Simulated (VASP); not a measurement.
## CdInS2: single point with PBE

Crystal: CdInS2.

```
Cd In S
1.0
     3.76087    0.00000    0.00000
    -1.88044    3.25701    0.00000
     0.00000    0.00000    6.70911
Cd In S
1 1 2
Cartesian
  0.0000 0.0000 0.0000
  0.0000 0.0000 3.3546
  1.8804 1.0857 5.0826
  0.0000 2.1713 1.6265
```

```json
{
  "Program": "VASP 6.6.1",
  "Task": "single point",
  "Functional": "PBE",
  "Potentials or basis": "VASP PAW PBE potentials, release 64 (Cd, In_d, S)",
  "Cutoff": "520 eV",
  "k mesh": "6 × 6 × 3",
  "Occupations": "methfessel-paxton, width 0.1 eV",
  "Spin": "no spin polarisation",
  "Dipole correction": "no",
  "Further INCAR settings": "ALGO = Normal; EDIFF = 1e-06; NBANDS = 26"
}
```

- Pressure: 5.2 GPa
- Largest force: 0.037 eV/Å
- Band gap on the k mesh: zero (an odd number of electrons rules out a gap without spin polarisation)

Forces on the atoms (eV/Å):
```
Cd   0.000  0.000  0.000
In   0.000  0.000  0.000
S    0.000  0.000 -0.037
S    0.000  0.000  0.037
```

Stress tensor (GPa, compression positive):
```
5.14 0.00 0.00
0.00 5.14 0.00
0.00 0.00 5.23
```

Levels at points of the mesh, in eV from the Fermi level:
| k point | band 15 | band 16 | band 17 | band 18 | band 19 | band 20 | band 21 | band 22 |
| --- | --- | --- | --- | --- | --- | --- | --- | --- |
| (0.00, 0.00, 0.00) | -2.20 | -2.20 | -1.66 | -1.59 | -1.59 | 1.93 | 4.90 | 4.95 |
| (0.50, 0.00, 0.00) | -4.93 | -3.72 | -3.54 | -1.78 | 0.00 | 1.78 | 2.03 | 3.79 |

Run time: 19 s on 1 thread of Intel Xeon 8481C (shared host), peak memory 0.2 GiB.

Caveat: the cell stands under pressure; spin-orbit coupling is left out, which moves the levels of the heavy elements; an odd number of electrons without spin polarisation forces a metal; a magnetic or distorted state may lie lower.
